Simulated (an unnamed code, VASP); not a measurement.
# One calculation of Cr, two programs

Contents of INCAR:

```
  ALGO = Normal
  EDIFF = 1E-6
  ENCUT = 700
  GGA = CA
  GGA_COMPAT = F
  ISIF = 2
  ISMEAR = -1
  LASPH = T
  LCHARG = F
  LREAL = F
  LWAVE = F
  NBANDS = 28
  NELM = 120
  PREC = Accurate
  SIGMA = 0.1
```

Contents of KPOINTS:

```
k-points
0
Gamma
  10 10 16
```

Contents of POSCAR:

```
Cr
1.0
    4.0377060017      0.0000000000      0.0000000000
   -2.0188530008      3.4967559705      0.0000000000
    0.0000000000      0.0000000000      2.1689121856
Cr
3
Direct
    1.0000000000      0.0000000000      0.0000000000
    0.3333333333      0.6666666667      0.5000000000
    0.6666666667      0.3333333333      0.5000000000
```

Input for the unnamed code:

```yaml
crystal:
  lattice:
    - [4.0377060017, 0.0, 0.0]
    - [-2.0188530008, 3.4967559705, 0.0]
    - [0.0, 0.0, 2.1689121856]
  atoms:
    - { symbol: Cr, position: [1.0, 0.0, 0.0] }
    - { symbol: Cr, position: [0.3333333333, 0.6666666667, 0.5] }
    - { symbol: Cr, position: [0.6666666667, 0.3333333333, 0.5] }
hamiltonian:
  xc: lda
  pseudopotentials:
    kind: paw
    paw:
      Cr: "pseudopotentials/Cr.paw"
basis:
  ecutwfc: 420
  fft_grid_basis: typed
kpoints:
  mp_grid: { grid: [10, 10, 16], shift: [0, 0, 0] }
magnetization:
  spin_polarized: false
scf:
  occupations: { method: fermi_dirac, width: 0.1 }
  lower_state_search: "off"
output:
  stress: true
```

Alike in both runs: task single point; functional LDA; k mesh 10 × 10 × 16; occupations fermi-dirac, width 0.1 eV; no spin polarisation.

```csv
,VASP,unnamed code
version,VASP 6.6.1,unnamed code
potentials or method,"VASP PAW LDA potentials, release 64 (Cr_sv)","plane waves (420 eV) with PAW, scalar-relativistic"
plane-wave cutoff (eV),700,420
valence electrons in the cell,42,42
```

VASP gave:

- pressure (GPa): 27.0
- traceless stress, the component that is largest in VASP (GPa): 2.21

Question: Which values does the unnamed code return?

Answer: Pressure (GPa): 27.3; traceless stress, the component that is largest in VASP (GPa): 2.18.

The unnamed code warns that its potentials were made for another functional, while VASP's fit it. LDA's correlation is that of Perdew and Zunger in VASP and of Perdew and Wang (1992) in the unnamed code.

Time and hardware:

- unnamed code: 2.1 s of wall time on 2 threads of an Arm Neoverse V2.

Each run was timed once on a host shared with other jobs, which can slow it. A run may also have computed things that aren't shown. The unnamed code was a development build.
